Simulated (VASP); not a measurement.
# CoO (P6_3mc) in VASP: notebook, part 2 of 3

VASP 6.6.1. Earlier steps stand in the parts before.

## Step 3: Single point, PBE+U, collinear spin, antiferromagnetic start

This run uses another cell than the first one, of 12.02 Å³/atom.

INCAR

```
PREC = Accurate ; ENCUT = 520
EDIFF = 1E-6 ; ISMEAR = 0
SIGMA = 0.02 ; LREAL = False
LASPH = True ; NELM = 150
ALGO = Normal ; ISIF = 2
LWAVE = False ; LCHARG = False
ISPIN = 2 ; MAGMOM = -2.66 2.66 0 0
LORBIT = 11 ; LMAXMIX = 4
LDAU = True ; LDAUTYPE = 2
LDAUL = 2 -1 ; LDAUU = 3.32 0
LDAUJ = 0 0 ; LDAUPRINT = 1
GGA = PE ; NBANDS = 27
```

KPOINTS

```
regular mesh
0
Gamma
  12 12 6
```

POSCAR

```
CoO
1.0
    3.2520017971      0.0000000000      0.0000000000
   -1.6260008986      2.8163161695      0.0000000000
    0.0000000000      0.0000000000      5.2483306027
Co O
2 2
Direct
    0.0000000000      0.0000000000      0.0007273694
    0.3333333333      0.6666666667      0.5007273620
    0.0000000000      0.0000000000      0.3742731348
    0.3333333333      0.6666666667      0.8742731338
```

Potentials or basis: VASP PAW PBE potentials, release 64 (Co, O).

Launch:

```
cat potpaw_PBE.64/Co/POTCAR potpaw_PBE.64/O/POTCAR > POTCAR
mpirun -np 1 vasp_std > vasp.out
```

Wall time 3.8 min (1 thread of Intel Xeon Platinum 8488C (Sapphire Rapids), shared host); peak memory 0.27 GiB.

It converged, with:

- Free energy: -24.4297 eV
- Pressure: 2.2 GPa
- Largest force: 0.009 eV/Å
- Band gap on the k mesh: 1.21 eV (least direct gap 1.30 eV)
- Net moment: 0.00 μB per cell
- Site moments: Co -2.65, +2.65; O +0.09, -0.09 μB
- Valence electrons inside the program's atomic spheres: Co 7.92; O 5.01

Forces in eV/Å, atoms in the order of the input:
```
Co   0.000  0.000 -0.009
Co   0.000  0.000 -0.009
O    0.000  0.000  0.009
O    0.000  0.000  0.009
```

Stress tensor (GPa, compression positive):
```
2.23 0.00 0.00
0.00 2.23 0.00
0.00 0.00 2.10
```

Levels at points of the mesh, in eV from the valence-band top:
Spin up:
| k point | band 13 | band 14 | band 15 | band 16 | band 17 | band 18 |
| --- | --- | --- | --- | --- | --- | --- |
| (0.00, 0.00, 0.00) | -1.30 | -0.09 | -0.09 | 1.21 | 3.43 | 4.05 |
| (0.50, 0.00, 0.00) | -1.65 | -0.72 | -0.27 | 2.15 | 2.75 | 3.38 |
| (0.00, 0.00, 0.50) | -1.45 | 0.00 | 0.00 | 2.89 | 3.55 | 3.98 |
| (0.50, 0.00, 0.50) | -1.34 | -0.75 | -0.66 | 2.22 | 3.08 | 3.33 |
Spin down:
| k point | band 13 | band 14 | band 15 | band 16 | band 17 | band 18 |
| --- | --- | --- | --- | --- | --- | --- |
| (0.00, 0.00, 0.00) | -1.30 | -0.09 | -0.09 | 1.21 | 3.43 | 4.05 |
| (0.50, 0.00, 0.00) | -1.65 | -0.72 | -0.27 | 2.15 | 2.75 | 3.38 |
| (0.00, 0.00, 0.50) | -1.45 | 0.00 | 0.00 | 2.89 | 3.55 | 3.98 |
| (0.50, 0.00, 0.50) | -1.34 | -0.75 | -0.66 | 2.22 | 3.08 | 3.33 |

Eigenvalues of the final occupation matrices:
```
    site  spin  trace               eigenvalues
site 1 d     1   2.30  0.12 0.12 0.14 0.96 0.96
site 1 d     2   4.89  0.97 0.97 0.98 0.99 0.99
site 2 d     1   4.89  0.97 0.97 0.98 0.99 0.99
site 2 d     2   2.30  0.12 0.12 0.14 0.96 0.96
```

A k mesh can miss the band edges. The state reached can hang on the start; a lower one may exist.

## Step 4: Single point, PBE+U, collinear spin, antiferromagnetic start

This run uses another cell than the first one, of 12.02 Å³/atom.

INCAR

```
SYSTEM = CoO
PREC     = Accurate       ! precision mode
ENCUT    = 520            ! plane-wave cutoff, eV
EDIFF    = 1E-6           ! SCF threshold, eV
ISMEAR   = 0              ! smearing method
SIGMA    = 0.02           ! smearing width, eV
LREAL    = .False.        ! projectors in reciprocal space
LASPH    = .True.         ! aspherical terms in the spheres
NELM     = 150            ! most SCF steps
ALGO     = Normal         ! electronic algorithm
ISIF     = 2              ! what is computed and relaxed
LWAVE    = .False.        ! write WAVECAR
LCHARG   = .False.        ! write CHGCAR
ISPIN    = 2              ! spin polarisation
MAGMOM   = -2.65 2.65 0 0 ! initial moments
LORBIT   = 11             ! projections on sites
LMAXMIX  = 4              ! l up to which the mixer works
LDAU     = .True.         ! DFT+U
LDAUTYPE = 2            
LDAUL    = 2 -1           ! shell
LDAUU    = 3.32 0         ! U, eV
LDAUJ    = 0 0          
LDAUPRINT= 1            
GGA      = PE             ! functional
NBANDS   = 27             ! bands
```

KPOINTS

```
regular mesh
0
Gamma
  12 12 6
  0 0 0
```

POSCAR is that of step 3.

Launch:

```
cat potpaw_PBE.64/Co/POTCAR potpaw_PBE.64/O/POTCAR > POTCAR
mpirun -np 1 vasp_std > vasp.out
```

Run time: 3.6 min. Hardware: 1 thread of Intel Xeon Platinum 8488C (Sapphire Rapids), shared host; peak memory 0.27 GiB.

Results (log left out):

```
Free energy                                           : -24.4297 eV
Pressure                                              : 2.2 GPa
Largest force                                         : 0.009 eV/Å
Band gap on the k mesh                                : 1.21 eV (least direct gap 1.30 eV)
Net moment                                            : 0.00 μB per cell
Site moments                                          : Co -2.65, +2.65; O +0.09, -0.09 μB
Valence electrons inside the program's atomic spheres : Co 7.92; O 5.01
```

Forces on the atoms (eV/Å):
```
Co   0.000  0.000 -0.009
Co   0.000  0.000 -0.009
O    0.000  0.000  0.009
O    0.000  0.000  0.009
```

Stress tensor (GPa, compression positive):
```
2.23 0.00 0.00
0.00 2.23 0.00
0.00 0.00 2.10
```

Levels at points of the mesh, in eV from the valence-band top:
Spin up:
| k point | band 13 | band 14 | band 15 | band 16 | band 17 | band 18 |
| --- | --- | --- | --- | --- | --- | --- |
| (0.00, 0.00, 0.00) | -1.30 | -0.09 | -0.09 | 1.21 | 3.43 | 4.05 |
| (0.50, 0.00, 0.00) | -1.65 | -0.72 | -0.27 | 2.15 | 2.75 | 3.38 |
| (0.00, 0.00, 0.50) | -1.45 | 0.00 | 0.00 | 2.89 | 3.55 | 3.98 |
| (0.50, 0.00, 0.50) | -1.34 | -0.75 | -0.66 | 2.22 | 3.08 | 3.33 |
Spin down:
| k point | band 11 | band 12 | band 13 | band 14 | band 15 | band 16 | band 17 | band 18 | band 19 | band 20 |
| --- | --- | --- | --- | --- | --- | --- | --- | --- | --- | --- |
| (0.00, 0.00, 0.00) | -1.34 | -1.34 | -1.30 | -0.09 | -0.09 | 1.21 | 3.43 | 4.05 | 4.05 | 6.36 |
| (0.50, 0.00, 0.00) | -2.59 | -1.93 | -1.65 | -0.72 | -0.27 | 2.15 | 2.75 | 3.38 | 6.63 | 6.96 |
| (0.00, 0.00, 0.50) | -1.54 | -1.45 | -1.45 | 0.00 | 0.00 | 2.89 | 3.55 | 3.98 | 3.98 | 4.37 |
| (0.50, 0.00, 0.50) | -2.30 | -1.45 | -1.34 | -0.75 | -0.66 | 2.22 | 3.08 | 3.33 | 6.15 | 6.93 |

Eigenvalues of the final occupation matrices:
```csv
site,spin,trace,eigenvalues
site 1 d,1,2.30,0.12 0.12 0.14 0.96 0.96
site 1 d,2,4.89,0.97 0.97 0.98 0.99 0.99
site 2 d,1,4.89,0.97 0.97 0.98 0.99 0.99
site 2 d,2,2.30,0.12 0.12 0.14 0.96 0.96
```

## Step 5: Single point, PBE+U, collinear spin, antiferromagnetic start

This run uses another cell than the first one, of 10.70 Å³/atom.

INCAR

```
SYSTEM = CoO
  ALGO = Normal
  EDIFF = 1E-6
  ENCUT = 700
  GGA = PE
  GGA_COMPAT = .False.
  ISIF = 2
  ISMEAR = 0
  ISPIN = 2
  LASPH = .True.
  LCHARG = .False.
  LDAU = .True.
  LDAUJ = 0 0
  LDAUL = 2 -1
  LDAUPRINT = 1
  LDAUTYPE = 2
  LDAUU = 3.32 0
  LMAXMIX = 4
  LORBIT = 11
  LREAL = .False.
  LWAVE = .False.
  MAGMOM = -2.6 2.6 0.11 -0.11
  NBANDS = 35
  NELM = 200
  PREC = Accurate
  SIGMA = 0.02
```

KPOINTS

```
k-points
0
Gamma
  12 12 6
  0 0 0
```

POSCAR

```
CoO
1.0
    3.1062782829      0.0000000000      0.0000000000
   -1.5531391415      2.6901159042      0.0000000000
    0.0000000000      0.0000000000      5.1221359720
Co O
2 2
Direct
    0.0000000000      0.0000000000      0.0038700048
    0.3333333333      0.6666666667      0.5038699779
    0.0000000000      0.0000000000      0.3711304957
    0.3333333333      0.6666666667      0.8711305216
```

Potentials or basis: VASP PAW PBE potentials, release 64 (Co_sv, O).

Launch:

```
cat potpaw_PBE.64/Co_sv/POTCAR potpaw_PBE.64/O/POTCAR > POTCAR
mpirun -np 1 vasp_std > vasp.out
```

It took 7.1 min on 1 thread of Intel Xeon Platinum 8259CL at 2.50GHz (Skylake/Cascade Lake), shared host; peak memory 0.39 GiB.

It converged, with:

```
Free energy                                           : -23.3957 eV
Pressure                                              : 23.2 GPa
Band gap on the k mesh                                : 1.00 eV (least direct gap 1.10 eV)
Net moment                                            : 0.00 μB per cell
Site moments                                          : Co -2.50, +2.50; O +0.10, -0.10 μB
Valence electrons inside the program's atomic spheres : Co 15.02; O 5.08
```

Forces in eV/Å, atoms in the order of the input:
```
Co   0.000  0.000  0.002
Co   0.000  0.000  0.002
O    0.000  0.000 -0.002
O    0.000  0.000 -0.002
```

Stress tensor (GPa, compression positive):
```
23.19  0.00  0.00
 0.00 23.19  0.00
 0.00  0.00 23.09
```

Levels at points of the mesh, in eV from the valence-band top:
Spin up:
| k point | band 21 | band 22 | band 23 | band 24 | band 25 | band 26 |
| --- | --- | --- | --- | --- | --- | --- |
| (0.00, 0.00, 0.00) | -1.44 | -0.10 | -0.10 | 1.00 | 3.40 | 4.09 |
| (0.50, 0.00, 0.00) | -1.72 | -0.73 | -0.27 | 1.71 | 2.58 | 3.35 |
| (0.00, 0.00, 0.50) | -1.54 | 0.00 | 0.00 | 2.66 | 3.47 | 3.98 |
| (0.50, 0.00, 0.50) | -1.52 | -0.75 | -0.74 | 1.82 | 2.87 | 3.28 |
Spin down:
```
           k point  band 19  band 20  band 21  band 22  band 23  band 24  band 25  band 26  band 27  band 28
(0.00, 0.00, 0.00)    -1.60    -1.44    -1.44    -0.10    -0.10     1.00     3.40     4.09     4.09     6.59
(0.50, 0.00, 0.00)    -2.65    -2.13    -1.72    -0.73    -0.27     1.71     2.58     3.35     6.84     7.02
(0.00, 0.00, 0.50)    -1.58    -1.54    -1.54     0.00     0.00     2.66     3.47     3.98     3.98     4.40
(0.50, 0.00, 0.50)    -2.39    -1.59    -1.52    -0.75    -0.74     1.82     2.87     3.28     6.16     7.12
```

Eigenvalues of the final occupation matrices:
| site | spin | trace | eigenvalues |
| --- | --- | --- | --- |
| site 1 d | 1 | 2.14 | 0.11 0.11 0.12 0.90 0.90 |
| site 1 d | 2 | 4.61 | 0.92 0.92 0.92 0.93 0.93 |
| site 2 d | 1 | 4.61 | 0.92 0.92 0.92 0.93 0.93 |
| site 2 d | 2 | 2.14 | 0.11 0.11 0.12 0.90 0.90 |

Caveat: the cell stands under pressure.

## Step 6: Relaxation of cell and atoms, PBE+U, collinear spin, antiferromagnetic start, target pressure 25 GPa, at which the enthalpy is minimised

This run uses another cell than the first one, of 10.66 Å³/atom.

INCAR

```
PREC = Accurate
ENCUT = 600
EDIFF = 1E-7
ISMEAR = 0
SIGMA = 0.02
LREAL = F
LASPH = T
NELM = 200
ALGO = Normal
ISIF = 3
LWAVE = F
LCHARG = F
ISPIN = 2
MAGMOM = -2.6 2.6 0.11 -0.11
LORBIT = 11
LMAXMIX = 4
LDAU = T
LDAUTYPE = 2
LDAUL = 2 -1
LDAUU = 3.32 0
LDAUJ = 0 0
LDAUPRINT = 1
GGA = PE
IBRION = 2
NSW = 70
EDIFFG = -0.008
PSTRESS = 250.0
GGA_COMPAT = F
NELMIN = 4
```

KPOINTS

```
Automatic mesh
0
Gamma
  12 12 6
```

POSCAR

```
CoO
1.0
    3.1176559387      0.0000000000      0.0000000000
   -1.5588279694      2.6999692432      0.0000000000
    0.0000000000      0.0000000000      5.0638612517
Co O
2 2
Direct
    0.0000000000      0.0000000000      0.0016984226
    0.3333333333      0.6666666667      0.5016984178
    0.0000000000      0.0000000000      0.3733020737
    0.3333333333      0.6666666667      0.8733020859
```

Potentials or basis: VASP PAW PBE potentials, release 64 (Co, O).

Launch:

```
cat potpaw_PBE.64/Co/POTCAR potpaw_PBE.64/O/POTCAR > POTCAR
mpirun -np 1 vasp_std > vasp.out
```

It took 25 min on 1 thread of Oxide Virtual Turin-like, shared host; peak memory 0.26 GiB.

It converged, with:

* Free energy: -23.9664 eV
* Relaxed volume: 10.54 Å³/atom
* Relaxed cell: a = 3.093 Å, b = 3.093 Å, c = 5.089 Å, α = 90.00°, β = 90.00°, γ = 120.00°
* Space group after relaxing (to 0.1 Å): P6_3mc (No. 186)
* Energy change on relaxing (the run minimises the enthalpy): +17.1 meV/atom
* Ionic steps: 9
* Pressure after relaxing: 25.0 GPa
* Band gap on the k mesh: 1.21 eV (least direct gap 1.31 eV)
* Net moment: 0.00 μB per cell
* Site moments: Co -2.57, +2.57; O +0.10, -0.10 μB
* Valence electrons inside the program's atomic spheres: Co 8.20; O 5.08

The path:
```tsv
step	energy change (eV)	largest force (eV/Å)	pressure (GPa)	volume (Å³)
1	0.0000	0.0323	22.82	42.63
2	0.1390	0.0276	27.48	41.74
3	0.0650	0.0302	25.06	42.19
4	0.0652	0.0198	25.05	42.19
5	0.0663	0.0130	25.00	42.18
6	0.0700	0.0829	24.92	42.15
7	0.0674	0.0389	24.98	42.17
8	0.0681	0.0115	24.98	42.16
9	0.0686	0.0009	25.00	42.16
```

Final structure:
```
Co O
1.0
     3.09274    0.00000    0.00000
    -1.54637    2.67839    0.00000
     0.00000    0.00000    5.08949
Co O
2 2
Cartesian
  0.0000 0.0000 0.0183
  0.0000 1.7856 2.5630
  0.0000 0.0000 1.8903
  0.0000 1.7856 4.4350
```

Levels at points of the mesh, in eV from the valence-band top:
Spin up:
```tsv
k point	band 11	band 12	band 13	band 14	band 15	band 16	band 17	band 18	band 19
(0.00, 0.00, 0.00)	-1.60	-1.60	-1.60	-0.11	-0.11	1.21	3.36	4.05	4.05
(0.50, 0.00, 0.00)	-2.80	-2.21	-1.83	-0.82	-0.35	1.70	2.52	3.29	7.02
(0.00, 0.00, 0.50)	-1.71	-1.71	-1.59	0.00	0.00	2.70	3.67	3.95	3.95
(0.50, 0.00, 0.50)	-2.50	-1.61	-1.60	-0.85	-0.85	1.82	2.80	3.21	6.29
```
Spin down:
```
           k point  band 13  band 14  band 15  band 16  band 17  band 18
(0.00, 0.00, 0.00)    -1.60    -0.11    -0.11     1.21     3.36     4.05
(0.50, 0.00, 0.00)    -1.83    -0.82    -0.35     1.70     2.52     3.29
(0.00, 0.00, 0.50)    -1.59     0.00     0.00     2.70     3.67     3.95
(0.50, 0.00, 0.50)    -1.60    -0.85    -0.85     1.82     2.80     3.21
```

Eigenvalues of the final occupation matrices:
```tsv
site	spin	trace	eigenvalues
site 1 d	1	2.40	0.15 0.15 0.17 0.96 0.96
site 1 d	2	4.91	0.97 0.97 0.99 0.99 0.99
site 2 d	1	4.91	0.97 0.97 0.99 0.99 0.99
site 2 d	2	2.40	0.15 0.15 0.17 0.96 0.96
```

Caveat: the cell is relaxed towards a set pressure, so the run minimises the enthalpy, not the energy. The state reached can hang on the start; a lower one may exist.

(Continued in part 3 of 3.)
